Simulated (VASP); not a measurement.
Here is a VASP 6.6.1 calculation.

INCAR

```
ALGO = Normal ; DIPOL = 0.5 0.5 0.610
EDIFF = 1E-6 ; ENCUT = 400
GGA = PE ; GGA_COMPAT = F
IDIPOL = 3 ; ISIF = 2
ISMEAR = 0 ; IVDW = 12
LASPH = T ; LCHARG = T
LDIPOL = T ; LELF = T
LREAL = F ; LVACPOTAV = T
LVHAR = T ; LWAVE = F
NBANDS = 11 ; NELM = 120
NELMDL = -8 ; PREC = Accurate
SIGMA = 0.1
```

The input KPOINTS:

```
k-points
0
Gamma
  4 4 1
```

Contents of POSCAR:

```
H2S
1.0
    5.5001966202      0.0000000000      0.0000000000
   -2.7500983101      4.7633099989      0.0000000000
    0.0000000000      0.0000000000     23.7642917348
S H
1 2
Direct
    0.5925766531     -0.0880494972      0.6205908150
    0.8784088319     -0.0055647379      0.6049301890
    0.5122590075     -0.3735430665      0.6047539199
```

Potentials or basis: VASP PAW PBE potentials, release 64 (S, H).

Command:

```bash
$ cat potpaw_PBE.64/S/POTCAR potpaw_PBE.64/H/POTCAR > POTCAR
$ mpirun -np 1 vasp_std > vasp.out
```

Problem. What does it give for the gap between the frontier levels?

Solution. 4.04 eV (least direct gap 4.07 eV).

Problem. Predict the dispersion energy per atom.

Solution. -0.015 eV.

Forces on the atoms (eV/Å):
```
S    2.365 -1.377 -1.034
H   -1.798 -0.408  0.511
H   -0.567  1.784  0.523
```

Run time: the PBE+D3(BJ) single point behind this (3 atoms in its input) took 1.7 min on one MPI rank of Intel Xeon 8481C. The host was shared, so the time is rough.
